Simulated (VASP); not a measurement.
# BP: single point with PBE

BP:

```
B P
1.0
     0.00000    2.26900    2.26900
     2.26900    0.00000    2.26900
     2.26900    2.26900    0.00000
B P
1 1
Direct
  0.00400 0.00948 0.98510
  0.24860 0.24669 0.25520
```

```json
{
 "Program": "VASP 6.6.1",
 "Task": "single point",
 "Functional": "PBE",
 "Potentials or basis": "VASP PAW PBE potentials, release 64 (B, P)",
 "Cutoff": "500 eV",
 "k mesh": "5 × 5 × 5",
 "Occupations": "gaussian, width 0.01 eV",
 "Spin": "no spin polarisation",
 "Dipole correction": "no",
 "Further INCAR settings": "ALGO = Normal; EDIFF = 1e-06; NBANDS = 11"
}
```

The pressure is 1.6 GPa. The largest force is 1.146 eV/Å. The band gap on the k mesh is 0.85 eV, indirect (least direct gap 2.79 eV).

Forces on the atoms (eV/Å):
```
B    0.399  0.683 -0.828
P   -0.399 -0.683  0.828
```

Stress tensor (GPa, compression positive):
```
 1.65  2.12 -1.77
 2.12  1.56 -1.09
-1.77 -1.09  1.49
```

Levels at points of the mesh, in eV from the valence-band top:
```csv
k point,band 2,band 3,band 4,band 5,band 6,band 7
"(0.00, 0.00, 0.00)",-0.83,-0.23,0.00,2.79,2.94,3.36
```

It took 9.8 s on 1 thread of Intel(R) Xeon(R) 6975P-C (Granite Rapids), with other jobs on the host, peak memory 0.14 GiB.

Caveat: the k points lie up to 0.48 Å⁻¹ apart; forces of over 1 eV/Å act on the atoms, so gaps and moduli don't describe the material at rest. Expect the measured gap to be larger: semilocal functionals such as PBE lack the derivative discontinuity.
